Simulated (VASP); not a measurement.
Write the native input for VASP 6.6.1 that does the following.

```yaml
Task: single point
Functional: PBEsol
Potentials_or_basis: VASP PAW PBE potentials, release 64 (Zn, Se)
Cutoff: 520 eV
k_mesh: 1 × 1 × 4
Occupations: gaussian, width 0.05 eV
Spin: collinear spin
Starting_moments: "[0.3, 0.3, 0.3, 0.3, 0.3, 0.3, 0.3, 0.3, 0.3, 0.3, 0.3, 0.3, 0.3, 0.3, 0.3, 0.3] μB"
Dipole_correction: no
Further_INCAR_settings: LREAL = Auto; ALGO = Normal; EDIFF = 1e-06; NBANDS = 90
```

The structure of ZnSe lies in POSCAR:

```
ZnSe
1.0
   13.6000000000      0.0000000000      0.0000000000
    0.0000000000     13.3000000000      0.0000000000
    0.0000000000      0.0000000000      9.7569894933
Zn Se
8 8
Direct
    0.5845494293      0.5000000000      0.0000000000
    0.4154505707      0.5000000000      0.3333333333
    0.3309011413      0.3502528466      0.0000000000
    0.6690988587      0.3502528466      0.3333333333
    0.5000000000      0.6497471534      0.6666666667
    0.3309011413      0.6497471534      0.0000000000
    0.6690988587      0.6497471534      0.3333333333
    0.5000000000      0.3502528466      0.6666666667
    0.6690988587      0.6497471534      0.0833333333
    0.5000000000      0.3502528466      0.4166666667
    0.3309011413      0.6497471534      0.7500000000
    0.6690988587      0.3502528466      0.0833333333
    0.5000000000      0.6497471534      0.4166666667
    0.3309011413      0.3502528466      0.7500000000
    0.4154505707      0.5000000000      0.0833333333
    0.5845494293      0.5000000000      0.7500000000
```

The input as run:

INCAR

```
SYSTEM = ZnSe
PREC = Accurate
ENCUT = 520
EDIFF = 1E-6
ISMEAR = 0
SIGMA = 0.05
LREAL = Auto
LASPH = .TRUE.
NELM = 150
ALGO = Normal
ISIF = 2
LWAVE = .FALSE.
LCHARG = .TRUE.
ISPIN = 2
MAGMOM = 0.3 0.3 0.3 0.3 0.3 0.3 0.3 0.3 0.3 0.3 0.3 0.3 0.3 0.3 0.3 0.3
LORBIT = 11
GGA = PS
LELF = .TRUE.
LVHAR = .TRUE.
NBANDS = 90
LUSENCCL = .FALSE.
```

KPOINTS

```
regular mesh
0
G
  1 1 4
  0 0 0
```

Potentials or basis: VASP PAW PBE potentials, release 64 (Zn, Se).

Launch:

```bash
$ cat potpaw_PBE.64/Zn/POTCAR potpaw_PBE.64/Se/POTCAR > POTCAR
$ mpirun -np 1 vasp_std > vasp.out
```

Results of the run:

```yaml
Largest_force: 2.104 eV/Å
Band_gap_on_the_k_mesh: 0.27 eV
Net_moment: 0.00 μB per cell
Valence_electrons_inside_the_program's_atomic_spheres: Zn 10.79, 10.70, 10.62 (each value once); Se 3.77, 3.83, 3.76, 3.84 (each value once)
```

Caveat: semilocal functionals underestimate gaps, and a narrow one can read as zero; the PAW data sets were made with another functional, which shifts forces and pressure a little.

Wall time 4.4 min on 1 × NVIDIA H100 80GB with 1 thread of AMD EPYC 7R13 Processor (Zen 3) (shared host), peak memory 2.6 GiB.
